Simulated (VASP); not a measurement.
Write the native input for VASP 6.6.1 that does the following.

```yaml
Task: single point
Functional: AM05
Potentials_or_basis: VASP PAW PBE potentials, release 64 (Si, S)
Cutoff: 400 eV
k_mesh: 1 × 1 × 1
Occupations: gaussian, width 0.03 eV
Spin: no spin polarisation
Tolerance_level: standard
Purpose: a run that is hard to end
Way: PBE orbitals, then all bands at once (ALGO All, ISEARCH 1)
Further_INCAR_settings: ALGO = All; EDIFF = 1e-06; NELMDL = -8; ISIF = 0
```

The system is SiS, in a box.

```
Si S
1.0
     9.00000    0.00000    0.00000
     0.00000    9.00000    0.00000
     0.00000    0.00000   11.00000
Si S
1 1
Direct
  0.50144 0.50233 0.41539
  0.50144 0.50233 0.59079
```

These files were run (other wordings do the same):

POSCAR

```
SiS
1.0
    9.0000000000      0.0000000000      0.0000000000
    0.0000000000      9.0000000000      0.0000000000
    0.0000000000      0.0000000000     11.0000000000
Si S
1 1
Direct
    0.5014444400      0.5023333300      0.4153945000
    0.5014444400      0.5023333300      0.5907873200
```

INCAR.step1

```
SYSTEM = SiS
ALGO = Normal
EDIFF = 1E-5
EFERMI = MIDGAP
ENCUT = 400
GGA = PE
GGA_COMPAT = .False.
ISIF = 0
ISMEAR = 0
LASPH = .True.
LCHARG = .True.
LREAL = .False.
LWAVE = .True.
NELM = 100
NELMDL = -8
PREC = Accurate
SIGMA = 0.03
```

INCAR.step2

```
SYSTEM = SiS
ALGO = All
EDIFF = 1E-6
EFERMI = MIDGAP
ENCUT = 400
GGA = AM
GGA_COMPAT = .False.
ISEARCH = 1
ISIF = 0
ISMEAR = 0
ISTART = 1
LASPH = .True.
LCHARG = .False.
LREAL = .False.
LWAVE = .False.
NELM = 100
NELMDL = -8
PREC = Accurate
SIGMA = 0.03
```

KPOINTS

```
k-points
0
Gamma
  1 1 1
```

Potentials or basis: VASP PAW PBE potentials, release 64 (Si, S).

Run with:

```console
$ cat potpaw_PBE.64/Si/POTCAR potpaw_PBE.64/S/POTCAR > POTCAR
$ cp INCAR.step1 INCAR
$ mpirun -np 1 vasp_gam > vasp.out
$ cp INCAR.step2 INCAR
$ mpirun -np 1 vasp_gam > vasp.out
```

Results of the run:

| Quantity | Value |
| --- | --- |
| Largest force | 0.387 eV/Å |
| Gap between the frontier levels | 3.79 eV |

Caveat: the PAW data sets were made with another functional, which shifts forces and pressure a little.

Wall time 79 s on 1 thread of Intel(R) Xeon(R) Platinum 8488C (Sapphire Rapids), with other jobs on the host, peak memory 0.51 GiB.
